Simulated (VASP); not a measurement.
# Al (R-3m) in VASP: single point with PBEsol

Aim: the single point of Al with PBEsol.

Everything below comes from runs of VASP 6.6.1. Logs are shortened: lines on timing, memory, paths and dates and some standing lists are left out, and cuts for length are marked.

**1. The cell of the first run**

The structure is trigonal, space group R-3m (No. 166). The conventional cell has a = 2.924 Å, b = 2.924 Å, c = 6.609 Å, α = 90.00°, β = 90.00°, γ = 120.00°. Al (site symmetry -3m) has 12 Al at 2.78 to 2.92 Å within 3.7 Å.

**2. Single point, PBEsol**

Input file INCAR:

```
ALGO = Normal ; EDIFF = 1E-6
ENCUT = 500 ; GGA = PS
GGA_COMPAT = F ; ISIF = 2
ISMEAR = 0 ; LASPH = T
LCHARG = T ; LELF = T
LREAL = F ; LVHAR = T
LWAVE = F ; NBANDS = 8
NELM = 120 ; PREC = Accurate
SIGMA = 0.1
```

Input file KPOINTS:

```
k-points
0
Gamma
  9 9 9
```

Input file POSCAR:

```
Al
1.0
    1.4617767345      0.8439571912      2.2031281074
   -1.4617767345      0.8439571912      2.2031281074
    0.0000000000     -1.6879143823      2.2031281074
Al
1
Direct
    0.0000000000      0.0000000000      0.0000000000
```

Potentials or basis: VASP PAW PBE potentials, release 64 (Al).

Command:

```bash
$ cat potpaw_PBE.64/Al/POTCAR > POTCAR
$ mpirun -np 1 vasp_std > vasp.out
```

OUTCAR:

```text
EDIFF = 1E-6
   ENCUT = 500
   GGA = PS
   ISIF = 2
   ISMEAR = 0
   LASPH = T
   LREAL = F
   NELM = 120
   PREC = Accurate

 ion  position               nearest neighbor table
   1  0.000  0.000  0.000-

  LATTYP: Found a trigonal (rhomboedric) cell.
 ALAT       =     2.7753969842
 COS(alpha) =     0.4451930888

  Lattice vectors:

 A1 = (   1.4617767345,   0.8439571912,   2.2031281074)
 A2 = (  -1.4617767345,   0.8439571912,   2.2031281074)
 A3 = (   0.0000000000,  -1.6879143823,   2.2031281074)

Analysis of symmetry for initial positions (statically):
=====================================================================
 Subroutine PRICEL returns:
 Original cell was already a primitive cell.

 Routine SETGRP: Setting up the symmetry group for a
 trigonal (rhombohedral) supercell.

 Subroutine GETGRP returns: Found 12 space group operations
 (whereof 12 operations were pure point group operations)
 out of a pool of 12 trial point group operations.

The static configuration has the point symmetry D_3d.

Analysis of symmetry for dynamics (positions and initial velocities):
=====================================================================
 Subroutine PRICEL returns:
 Original cell was already a primitive cell.

 Routine SETGRP: Setting up the symmetry group for a
 trigonal (rhombohedral) supercell.

 Subroutine GETGRP returns: Found 12 space group operations
 (whereof 12 operations were pure point group operations)
 out of a pool of 12 trial point group operations.

The dynamic configuration has the point symmetry D_3d.

 Subroutine INISYM returns: Found 12 space group operations
 (whereof 12 operations are pure point group operations),
 and found     1 'primitive' translations

----------------------------------------------------------------------------------------

                                     Primitive cell

  volume of cell :      16.3077

  direct lattice vectors                    reciprocal lattice vectors
     1.461776734  0.843957191  2.203128107     0.342049499  0.197482370  0.151300023
    -1.461776734  0.843957191  2.203128107    -0.342049499  0.197482370  0.151300023
     0.000000000 -1.687914382  2.203128107     0.000000000 -0.394964741  0.151300023

  length of vectors
     2.775396984  2.775396984  2.775396984     0.422952531  0.422952531  0.422952531

  position of ions in fractional coordinates (direct lattice)
     0.000000000  0.000000000  0.000000000

  ion indices of the primitive-cell ions
[... 71 lines left out ...]
   LASPH  =      T    aspherical Exc in radial PAW
   ENCUT  =  500.0 eV  36.75 Ry    6.06 a.u.   5.06  5.06  5.06*2*pi/ulx,y,z
   NELM   =    120;   NELMIN=  2; NELMDL= -5     # of ELM steps
   EDIFF  = 0.1E-05   stopping-criterion for ELM
   LREAL  =      F    real-space projection
   EDIFFG = 0.1E-04   stopping-criterion for IOM
   NSW    =      0    number of steps for IOM
   IBRION =     -1    ionic relax: 0-MD 1-quasi-New 2-CG
   NFREE  =      0    steps in history (QN), initial steepest desc. (CG)
   ISIF   =      2    stress and relaxation
   ISYM   =      2    0-nonsym 1-usesym 2-fastsym
   POTIM  = 0.5000    time-step for ionic-motion
   TEBEG  =    0.0;   TEEND  =   0.0 temperature during run
   PSTRESS=    0.0 pullay stress
   NELECT =       3.0000    total number of electrons
   NUPDOWN=      -1.0000    fix difference up-down
   EMIN   =  10.00;   EMAX   =-10.00  energy-range for DOS
   EFERMI =   0.00;   METHOD = LEGACY
   ISMEAR =     0;   SIGMA  =   0.10  broadening in eV -4-tet -1-fermi 0-gaus
   EFERMI_NEDOS =   21; number of points for ismear=-14 and -15
   IALGO  =     38    algorithm
   IMIX   =      4    mixing-type and parameters
     AMIX     =   0.40;   BMIX     =  1.00
     AMIX_MAG =   1.60;   BMIX_MAG =  1.00
  volume/ion in A,a.u.               =      16.31       110.05
  Fermi-wavevector in a.u.,A,eV,Ry     =   0.931074  1.759476 11.794887  0.866900
  Thomas-Fermi vector in A             =   2.057530
   LORBIT       =      0    0 simple, 1 ext, 2 COOP (PROOUT), +10 PAW based schemes
   GGA     = PS    functional components
   LHFCALC =     F    Hartree Fock is set to
   AEXX    =    0.0000 exact exchange contribution
   IVDW    =     0    specifies the selected vdW correction
   LEPSILON=     F    determine dielectric tensor
   LRPA    =     F    only Hartree local field effects (RPA)
 non-spin polarized calculation
 Gauss-broadening in eV      SIGMA  =   0.10
  energy-cutoff  :      500.00
  volume of cell :       16.31
 maximum number of plane-waves:       434
   NGX = 11   NGY = 11   NGZ = 11

 number of electron       3.0000000 magnetization

 Free energy of the ion-electron system (eV)
  ---------------------------------------------------
  ext. energy  EPLUGINS =         0.00000000
  ---------------------------------------------------
  free energy    TOTEN  =        -4.07160947 eV

  energy without entropy =       -4.06948437  energy(sigma->0) =       -4.07054692

 E-fermi :   8.1185     XC(G=0): -10.2966

 val. band max:        7.9533931544   @ k =   0.4444   0.4444   0.0000
 cond. band min:       8.1379685664   @ k =  -0.4444   0.3333   0.3333
 fundamental gap:      0.1845754121
 Fermi energy:         8.1185408650

 k-point     1 :       0.0000    0.0000    0.0000
  band No.  band energies     occupation
      1      -3.1426      2.00000
      2      19.8863      0.00000
      3      19.8863      0.00000
      4      21.4327      0.00000
      5      21.4327      0.00000
      6      22.3209      0.00000
      7      22.7101      0.00000
      8      26.2652      0.00000
[... 243 lines left out ...]
 k-point    24 :       0.4444    0.4444    0.0000
  band No.  band energies     occupation
      1       3.8583      2.00000
      2       7.9534      1.98048
      3      12.8597      0.00000
      4      13.2724      0.00000
      5      14.8732      0.00000
      6      17.5790      0.00000
      7      32.5631      0.00000
      8      34.6201      0.00000

 [... further k-points ...]
[... 5 lines left out ...]
  --------------------------------------------------------------------------------------
  -------------------------------------------------------------------------------------
  Total        0.0253636      0.0253636      0.0022408      0.0000000      0.0000000      0.0000000
  in kB        2.4918943      2.4918943      0.2201557      0.0000000      0.0000000      0.0000000
  external PRESSURE =       1.7346481 kB  Pullay stress =       0.0000000 kB

 VOLUME and BASIS-vectors are now :
 -----------------------------------------------------------------------------
  energy-cutoff  :      500.00
  volume of cell :       16.31
      direct lattice vectors                 reciprocal lattice vectors
     1.461776734  0.843957191  2.203128107     0.342049499  0.197482370  0.151300023
    -1.461776734  0.843957191  2.203128107    -0.342049499  0.197482370  0.151300023
     0.000000000 -1.687914382  2.203128107     0.000000000 -0.394964741  0.151300023

 POSITION                                       TOTAL-FORCE (eV/Angst)
 -----------------------------------------------------------------------------------
      0.00000      0.00000      0.00000         0.000000      0.000000      0.000000
 -----------------------------------------------------------------------------------
    total drift:                               -0.000000     -0.000000      0.000000

  FREE ENERGIE OF THE ION-ELECTRON SYSTEM (eV)
  ---------------------------------------------------
  free  energy   TOTEN  =        -4.0716094712 eV

  energy  without entropy=       -4.0694843745  energy(sigma->0) =       -4.07054692
```

OSZICAR:

```text
N       E                     dE             d eps       ncg     rms          rms(c)
DAV:   1    -0.271304942577E+01   -0.27130E+01   -0.84556E+02  1360   0.197E+02
DAV:   2    -0.409403307154E+01   -0.13810E+01   -0.13195E+01  1904   0.186E+01
DAV:   3    -0.410016331916E+01   -0.61302E-02   -0.61296E-02  1712   0.141E+00
DAV:   4    -0.410017720189E+01   -0.13883E-04   -0.13883E-04  2088   0.615E-02
DAV:   5    -0.410017722231E+01   -0.20425E-07   -0.20766E-07  1752   0.145E-03    0.143E+00
DAV:   6    -0.408313896856E+01    0.17038E-01   -0.20198E-03  1864   0.187E-01    0.812E-01
DAV:   7    -0.407162648575E+01    0.11512E-01   -0.55691E-03  1752   0.302E-01    0.170E-01
DAV:   8    -0.407161012039E+01    0.16365E-04   -0.23824E-05  1944   0.315E-02    0.106E-02
DAV:   9    -0.407160947120E+01    0.64918E-06   -0.30796E-07  1872   0.261E-03
   1 F= -.40716095E+01 E0= -.40705469E+01  d E =-.212510E-02
```

stdout:

```text
POSCAR found type information on POSCAR Al
 POSCAR found :  1 types and       1 ions
 scaLAPACK will be used
 -----------------------------------------------------------------------------
|                                                                             |
|                                                                             |
|     You enforced a specific xc type in the INCAR file but a different       |
|     I HOPE YOU KNOW WHAT YOU ARE DOING!                                     |
|                                                                             |
 -----------------------------------------------------------------------------

 LDA part: xc-table for (Slater+PW92), standard interpolation
 POSCAR, INCAR and KPOINTS ok, starting setup
 FFT: planning ... GRIDC
 FFT: planning ... GRID_SOFT
 FFT: planning ... GRID
 WAVECAR not read
 entering main loop
```

Run time: 7 s. Hardware: 1 thread of Intel Xeon 8481C, shared host; peak memory 0.12 GiB.

Results:

```yaml
Free_energy: -4.0716 eV
Pressure: 0.2 GPa
Band_gap_on_the_k_mesh: zero (an odd number of electrons rules out a gap without spin polarisation)
```

Stress tensor (GPa, compression positive):
```
0.25 0.00 0.00
0.00 0.25 0.00
0.00 0.00 0.02
```

Levels at points of the mesh, in eV from the Fermi level:
```csv
k point,band 1,band 2,band 3,band 4
"(0.00, 0.00, 0.00)",-11.26,11.77,11.77,13.31
```

Caveat: the PAW data sets were made with another functional, which shifts forces and pressure a little.

The gap in the log of VASP goes by the Fermi energy; the results here count the filled bands.